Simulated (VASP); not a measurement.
# TaBPS2 (an interface model) in VASP: single point with PBE+D3(BJ)

Aim: the single point of TaBPS2 (an interface model) with PBE+D3(BJ).

Everything below comes from runs of VASP 6.6.1. Logs are shortened: lines on timing, memory, paths and dates and some standing lists are left out, and cuts for length are marked.

**1. The cell of the first run**

The cell holds layers of an interface, 5 atoms: a = 3.312 Å, b = 3.312 Å, c = 21.320 Å, α = 90.00°, β = 90.00°, γ = 120.00°.

**2. Single point, PBE+D3(BJ)**

The input, INCAR:

```
SYSTEM = TaBPS2
PREC = Accurate
ENCUT = 420
EDIFF = 1E-6
ISMEAR = 0
SIGMA = 0.04
LREAL = .False.
LASPH = .True.
NELM = 120
ALGO = Normal
ISIF = 2
LWAVE = .False.
LCHARG = .True.
LDIPOL = .True.
IDIPOL = 3
DIPOL = 0.5 0.5 0.514
GGA = PE
IVDW = 12
LELF = .True.
LVHAR = .True.
LVACPOTAV = .True.
NBANDS = 24
GGA_COMPAT = .False.
NELMDL = -8
```

The input, KPOINTS:

```
Automatic mesh
0
Gamma
  12 12 1
  0 0 0
```

The input, POSCAR:

```
TaBPS2
1.0
    3.3117447997      0.0000000000      0.0000000000
   -1.6558723999      2.8680551274      0.0000000000
    0.0000000000      0.0000000000     21.3200000000
S Ta B P
2 1 1 1
Direct
    0.6666666667      0.3333333333      0.3529492370
    0.6666666667      0.3333333333      0.4999471416
    0.3333333333      0.6666666667      0.4265526691
    0.3333333333      0.6666666667      0.6464101128
    0.0000000000      0.0000000000      0.6454353987
```

Potentials or basis: VASP PAW PBE potentials, release 64 (S, Ta_pv, B, P).

On the command line:

```
$ cat potpaw_PBE.64/S/POTCAR potpaw_PBE.64/Ta_pv/POTCAR potpaw_PBE.64/B/POTCAR potpaw_PBE.64/P/POTCAR > POTCAR
$ mpirun -np 1 vasp_std > vasp.out
```

OUTCAR:

```text
SYSTEM = TaBPS2
   PREC = Accurate
   ENCUT = 420
   EDIFF = 1E-6
   ISMEAR = 0
   LREAL = .False.
   LASPH = .True.
   NELM = 120
   ISIF = 2
   GGA = PE
   IVDW = 12
   NELMDL = -8
 IVDW          = 12

 ion  position               nearest neighbor table
   1  0.667  0.333  0.353-   3 2.47   3 2.47   3 2.47
   2  0.667  0.333  0.500-   3 2.47   3 2.47   3 2.47
   3  0.333  0.667  0.427-   2 2.47   2 2.47   2 2.47   1 2.47   1 2.47   1 2.47
   4  0.333  0.667  0.646-   5 1.91   5 1.91   5 1.91
   5  0.000  0.000  0.645-   4 1.91   4 1.91   4 1.91

  LATTYP: Found a hexagonal cell.
 ALAT       =     3.3117447997
 C/A-ratio  =     6.4376941128

  Lattice vectors:

 A1 = (   3.3117447997,   0.0000000000,   0.0000000000)
 A2 = (  -1.6558723999,   2.8680551274,   0.0000000000)
 A3 = (   0.0000000000,   0.0000000000,  21.3200000000)

Analysis of symmetry for initial positions (statically):
=====================================================================
 Subroutine PRICEL returns:
 Original cell was already a primitive cell.

 Routine SETGRP: Setting up the symmetry group for a
 hexagonal supercell.

 Subroutine GETGRP returns: Found  6 space group operations
 (whereof  6 operations were pure point group operations)
 out of a pool of 24 trial point group operations.

The static configuration has the point symmetry C_3v.

Analysis of symmetry for dynamics (positions and initial velocities):
=====================================================================
 Subroutine PRICEL returns:
 Original cell was already a primitive cell.

 Routine SETGRP: Setting up the symmetry group for a
 hexagonal supercell.

 Subroutine GETGRP returns: Found  6 space group operations
 (whereof  6 operations were pure point group operations)
 out of a pool of 24 trial point group operations.

The dynamic configuration has the point symmetry C_3v.

 Subroutine INISYM returns: Found  6 space group operations
 (whereof  6 operations are pure point group operations),
 and found     1 'primitive' translations

----------------------------------------------------------------------------------------

                                     Primitive cell

  volume of cell :     202.5030

  direct lattice vectors                    reciprocal lattice vectors
     3.311744800  0.000000000  0.000000000     0.301955634  0.174334166  0.000000000
    -1.655872400  2.868055127  0.000000000     0.000000000  0.348668333  0.000000000
     0.000000000  0.000000000 21.320000000     0.000000000  0.000000000  0.046904315

  length of vectors
     3.311744800  3.311744800 21.320000000     0.348668333  0.348668333  0.046904315

  position of ions in fractional coordinates (direct lattice)
     0.666666667  0.333333333  0.352949237
     0.666666667  0.333333333  0.499947142
     0.333333333  0.666666667  0.426552669
     0.333333333  0.666666667  0.646410113
     0.000000000  0.000000000  0.645435399

  ion indices of the primitive-cell ions
   primitive index   ion index
                 1           1
                 2           2
                 3           3
                 4           4
                 5           5

----------------------------------------------------------------------------------------

 KPOINTS: Automatic mesh

Automatic generation of k-mesh.
 Grid dimensions read from file:
 generate k-points for:   12   12    1

 Generating k-lattice:

  Cartesian coordinates                     Fractional coordinates (reciprocal lattice)
     0.025162969  0.014527847  0.000000000     0.083333333  0.000000000  0.000000000
     0.000000000  0.029055694  0.000000000     0.000000000  0.083333333  0.000000000
     0.000000000  0.000000000  0.046904315     0.000000000  0.000000000  1.000000000

  Length of vectors
     0.029055694  0.029055694  0.046904315

  Shift w.r.t. Gamma in fractional coordinates (k-lattice)
     0.000000000  0.000000000  0.000000000

 Subroutine IBZKPT returns following result:
 ===========================================

 Found     19 irreducible k-points:

 Following reciprocal coordinates:
            Coordinates               Weight
  0.000000  0.000000  0.000000      1.000000
  0.083333 -0.000000  0.000000      6.000000
  0.166667 -0.000000  0.000000      6.000000
  0.250000 -0.000000  0.000000      6.000000
  0.333333  0.000000  0.000000      6.000000
  0.416667  0.000000  0.000000      6.000000
[... 11 lines left out ...]
  0.333333  0.250000  0.000000     12.000000
  0.333333  0.333333  0.000000      2.000000
   k-points           NKPTS =     19   k-points in BZ     NKDIM =     19   number of bands    NBANDS=     24
   number of dos      NEDOS =    301   number of ions     NIONS =      5
   total plane-waves  NPLWV =  82944
   dimension x,y,z NGX =    24 NGY =   24 NGZ =  144
   dimension x,y,z NGXF=    48 NGYF=   48 NGZF=  288
   ions per type =               2   1   1   1
   NGX,Y,Z   is equivalent  to a cutoff of  12.05, 12.05, 11.23 a.u.
   NGXF,Y,Z  is equivalent  to a cutoff of  24.10, 24.10, 22.46 a.u.
 SYSTEM =  TaBPS2
   PREC   = accura    normal or accurate (medium, high low for compatibility)
   ISTART =      0    job   : 0-new  1-cont  2-samecut
   ICHARG =      2    charge: 1-file 2-atom 10-const
   ISPIN  =      1    spin polarized calculation?
   LNONCOLLINEAR =      F non collinear calculations
   LSORBIT =      F    spin-orbit coupling
   LASPH  =      T    aspherical Exc in radial PAW
   ENCUT  =  420.0 eV  30.87 Ry    5.56 a.u.   5.53  5.53 35.63*2*pi/ulx,y,z
   NELM   =    120;   NELMIN=  2; NELMDL= -8     # of ELM steps
   EDIFF  = 0.1E-05   stopping-criterion for ELM
   LREAL  =      F    real-space projection
   EDIFFG = 0.1E-04   stopping-criterion for IOM
   NSW    =      0    number of steps for IOM
   IBRION =     -1    ionic relax: 0-MD 1-quasi-New 2-CG
   NFREE  =      0    steps in history (QN), initial steepest desc. (CG)
   ISIF   =      2    stress and relaxation
   ISYM   =      2    0-nonsym 1-usesym 2-fastsym
   POTIM  = 0.5000    time-step for ionic-motion
   TEBEG  =    0.0;   TEEND  =   0.0 temperature during run
   PSTRESS=    0.0 pullay stress
   NELECT =      31.0000    total number of electrons
   NUPDOWN=      -1.0000    fix difference up-down
   EMIN   =  10.00;   EMAX   =-10.00  energy-range for DOS
   EFERMI =   0.00;   METHOD = LEGACY
   ISMEAR =     0;   SIGMA  =   0.04  broadening in eV -4-tet -1-fermi 0-gaus
   EFERMI_NEDOS =   21; number of points for ismear=-14 and -15
   IALGO  =     38    algorithm
   IMIX   =      4    mixing-type and parameters
     AMIX     =   0.40;   BMIX     =  1.00
     AMIX_MAG =   1.60;   BMIX_MAG =  1.00
  volume/ion in A,a.u.               =      40.50       273.31
  Fermi-wavevector in a.u.,A,eV,Ry     =   0.875760  1.654946 10.435053  0.766955
  Thomas-Fermi vector in A             =   1.995475
   LORBIT       =      0    0 simple, 1 ext, 2 COOP (PROOUT), +10 PAW based schemes
   GGA     = PE    functional components
   LHFCALC =     F    Hartree Fock is set to
   AEXX    =    0.0000 exact exchange contribution
   IVDW    =    12    specifies the selected vdW correction
   LEPSILON=     F    determine dielectric tensor
   LRPA    =     F    only Hartree local field effects (RPA)
 non-spin polarized calculation
 Gauss-broadening in eV      SIGMA  =   0.04
  energy-cutoff  :      420.00
  volume of cell :      202.50
 maximum number of plane-waves:      4021
 NGX is ok and might be reduce to    24
   NGX = 11   NGY = 11   NGZ = 71

 dipolmoment           0.000000      0.000000      0.076609 electrons x Angstroem

 number of electron      30.9999994 magnetization

 dipolmoment           0.000000      0.000000     -0.029804 electrons x Angstroem

 Free energy of the ion-electron system (eV)
  ---------------------------------------------------
  ext. energy  EPLUGINS =         0.00000000
  ---------------------------------------------------
  free energy    TOTEN  =       -35.25699283 eV

  energy without entropy =      -35.25583043  energy(sigma->0) =      -35.25641163

 E-fermi :  -1.1829     XC(G=0):  -4.9608

 val. band max:       -1.1847216070   @ k =   0.2500  -0.0000   0.0000
 cond. band min:      -1.1064264589   @ k =   0.3333   0.1667   0.0000
 fundamental gap:      0.0782951482
 Fermi energy:        -1.1828669095

 k-point     1 :       0.0000    0.0000    0.0000
  band No.  band energies     occupation
      1     -35.6774      2.00000
      2     -35.5531      2.00000
      3     -35.5531      2.00000
      4     -15.2910      2.00000
      5     -14.3424      2.00000
      6     -13.6833      2.00000
[... 16 lines left out ...]
     23       3.3337      0.00000
     24       3.5346      0.00000

 k-point     2 :       0.0833   -0.0000    0.0000
  band No.  band energies     occupation
      1     -35.6733      2.00000
      2     -35.5750      2.00000
      3     -35.5581      2.00000
      4     -15.1910      2.00000
      5     -14.2471      2.00000
      6     -13.6493      2.00000
[... 16 lines left out ...]
     23       3.7256      0.00000
     24       4.1000      0.00000

 k-point     3 :       0.1667   -0.0000    0.0000
  band No.  band energies     occupation
      1     -35.6621      2.00000
      2     -35.6343      2.00000
      3     -35.5717      2.00000
      4     -14.9081      2.00000
      5     -13.9703      2.00000
      6     -13.5469      2.00000
[... 16 lines left out ...]
     23       4.7804      0.00000
     24       4.7942      0.00000
[... 379 lines left out ...]
 k-point    18 :       0.3333    0.2500    0.0000
  band No.  band energies     occupation
      1     -35.8161      2.00000
      2     -35.7189      2.00000
      3     -35.6102      2.00000
      4     -13.3332      2.00000
      5     -13.0885      2.00000
      6     -11.4385      2.00000
[... 16 lines left out ...]
     23       5.5424      0.00000
     24       5.9920      0.00000

 k-point    19 :       0.3333    0.3333    0.0000
  band No.  band energies     occupation
      1     -35.7926      2.00000
      2     -35.7557      2.00000
      3     -35.6081      2.00000
      4     -13.2629      2.00000
      5     -13.0562      2.00000
      6     -11.2226      2.00000
[... 16 lines left out ...]
     23       5.8517      0.00000
     24       5.9254      0.00000

------------------------ aborting loop because EDIFF is reached ----------------------------------------

 Edisp (eV)   -1.38397

 E8    (eV) :    -0.5897

  FORCE on cell =-STRESS in cart. coord.  units (eV):
  Direction    XX          YY          ZZ          XY          YZ          ZX
  --------------------------------------------------------------------------------------
  -------------------------------------------------------------------------------------
  Total      -3.45632    -3.45632    -0.02110     0.00000     0.00000    -0.00000
  in kB     -27.34593   -27.34593    -0.16697     0.00000     0.00000    -0.00000
  external pressure =      -18.29 kB  Pullay stress =        0.00 kB

 VOLUME and BASIS-vectors are now :
 -----------------------------------------------------------------------------
  energy-cutoff  :      420.00
  volume of cell :      202.50
      direct lattice vectors                 reciprocal lattice vectors
     3.311744800  0.000000000  0.000000000     0.301955634  0.174334166  0.000000000
    -1.655872400  2.868055127  0.000000000     0.000000000  0.348668333  0.000000000
     0.000000000  0.000000000 21.320000000     0.000000000  0.000000000  0.046904315

 POSITION                                       TOTAL-FORCE (eV/Angst)
 -----------------------------------------------------------------------------------
      1.65587      0.95602      7.52488         0.000000      0.000000     -0.007051
      1.65587      0.95602     10.65887        -0.000000     -0.000000      0.001631
     -0.00000      1.91204      9.09410        -0.000000     -0.000000      0.004280
     -0.00000      1.91204     13.78146         0.000000     -0.000000      0.000147
      0.00000      0.00000     13.76068        -0.000000     -0.000000      0.000992
 -----------------------------------------------------------------------------------
    total drift:                               -0.000000      0.000000     -0.000056

  FREE ENERGIE OF THE ION-ELECTRON SYSTEM (eV)
  ---------------------------------------------------
  free  energy   TOTEN  =       -36.6409588511 eV

  energy  without entropy=      -36.6397964578  energy(sigma->0) =      -36.64037765

 vacuum level on the upper side and lower side of the slab         4.182         4.749
```

Run time: 3 min. Hardware: 1 thread of Intel Xeon (Emerald Rapids), shared host; peak memory 0.33 GiB.

Results:

```
Free energy                : -36.6410 eV
Largest force              : 0.007 eV/Å
Band gap on the k mesh     : zero (an odd number of electrons rules out a gap without spin polarisation)
Dispersion energy per atom : -0.277 eV
```

Forces on the atoms (eV/Å):
```
S    0.000  0.000 -0.007
S    0.000  0.000  0.002
Ta   0.000  0.000  0.004
B    0.000  0.000  0.000
P    0.000  0.000  0.001
```

Caveat: spin-orbit coupling is left out, which moves the levels of the heavy elements; an odd number of electrons without spin polarisation forces a metal; a magnetic or distorted state may lie lower.

The gap in the log of VASP goes by the Fermi energy; the results here count the filled bands.